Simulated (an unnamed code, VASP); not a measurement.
One calculation of Pt, two programs

The input INCAR:

```
SYSTEM = Pt
PREC = Accurate
ENCUT = 570
EDIFF = 1E-6
ISMEAR = 0
SIGMA = 0.15
LREAL = .FALSE.
LASPH = .TRUE.
NELM = 120
ALGO = Normal
ISIF = 2
LWAVE = .FALSE.
LCHARG = .TRUE.
GGA = CA
LELF = .TRUE.
LVHAR = .TRUE.
NBANDS = 25
GGA_COMPAT = .FALSE.
```

File KPOINTS:

```
Automatic mesh
0
G
  12 12 8
  0 0 0
```

POSCAR

```
Pt
1.0
    2.7079582014      0.0000000000      0.0000000000
   -1.3539791007      2.3451605948      0.0000000000
    0.0000000000      0.0000000000      4.6781625695
Pt
2
Direct
    0.7244351178      0.4353259053      0.7596112950
    0.2755648822      0.5646740947      0.2403887050
```

Input for the unnamed code:

```yaml
crystal:
  lattice:
    - [2.7079582014, 0.0, 0.0]
    - [-1.3539791007, 2.3451605948, 0.0]
    - [0.0, 0.0, 4.6781625695]
  atoms:
    - { symbol: Pt, position: [0.7244351178, 0.4353259053, 0.759611295] }
    - { symbol: Pt, position: [0.2755648822, 0.5646740947, 0.240388705] }
basis:
  ecutwfc: 420
kpoints:
  mp_grid: { grid: [12, 12, 8] }
hamiltonian:
  xc: lda
scf:
  occupations: { method: gaussian, width: 0.15 }
output:
  forces: true
  stress: true
  eigenvalues: true
```

Change from the starting cell: all atoms moved at random, sigma 0.25 Å a component.

Alike in both runs: task single point; functional LDA; k mesh 12 × 12 × 8; occupations gaussian, width 0.15 eV; no spin polarisation.

```csv
,VASP,unnamed code
version,VASP 6.6.1,unnamed code
potentials or method,"VASP PAW LDA potentials, release 64 (Pt_sv_GW)","scalar-relativistic, plane waves, PAW"
plane-wave cutoff (eV),570,420
valence electrons in the cell,36,36
```

|  | VASP | unnamed code | unnamed code less VASP |
| --- | --- | --- | --- |
| gap on the k mesh at the Fermi level (eV) | none | none | - |
| pressure (GPa) | 1.8 | 2.2 | +0.35 |
| traceless stress, the component that is largest in VASP (GPa) | 2.00 | 2.24 | +0.244 |
| rms of the force components (eV/Å) | 0.734 | 0.729 | -0.0053 |

LDA's correlation is that of Perdew and Zunger in VASP and of Perdew and Wang (1992) in the unnamed code. Atom by atom the forces differ by 0.011 eV/Å (rms over components). A gap of «none» marks a metal or a gap that the smearing closes.

Neither program's run includes spin-orbit coupling.

Cost of the runs:

- unnamed code: 16 s of wall time on 1 thread of an Arm Neoverse V1, started by `dft run input.yaml --threads 1 --pin off --max-ram 2560MiB --backend cpu --events-out ev --progress --plain --runs-dir out`.

Each run was timed once on a host shared with other jobs, which can slow it. A run may also have computed things that aren't shown. The unnamed code was a development build. These times show the scale of the cost.
